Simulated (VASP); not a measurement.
# Pd: electric field gradients with PBE

Pd:

```xyz
2
Lattice="0.0000 2.9036 2.9036 2.9036 0.0000 2.9036 2.9036 2.9036 0.0000" Properties=species:S:1:pos:R:3 pbc="T T T"
Pd    0.0000    0.0000    0.0000
Pd    1.4518    1.4518    1.4518
```

This isn't the form of Pd at room conditions, which is fcc.

- Program: VASP 6.6.1
- Task: electric field gradients
- Functional: PBE
- Potentials or basis: VASP PAW PBE potentials, release 64 (Pd)
- Cutoff: 400 eV
- k mesh: 11 × 11 × 11
- Occupations: fermi-dirac, width 0.03 eV
- Spin: non-collinear spin, zero start, spin-orbit coupling
- Starting moments: [[0.0, 0.0, 0.0], [0.0, 0.0, 0.0]] μB
- Dipole correction: no
- Further INCAR settings: ALGO = Normal; EDIFF = 1e-08; NBANDS = 32

The pressure is -0.6 GPa and the net moment is 0.00 μB per cell. The largest electric field gradient by atom is under 0.05 V/Å² on every atom and the valence electrons inside the program's atomic spheres are Pd 9.29.

Moments on the atoms (μB; x, y, z):
```
Pd  0.00 0.00 0.00
Pd  0.00 0.00 0.00
```

Run time: 3.2 min on 1 thread of Oxide Virtual Turin-like Processor (shared host), peak memory 0.25 GiB.
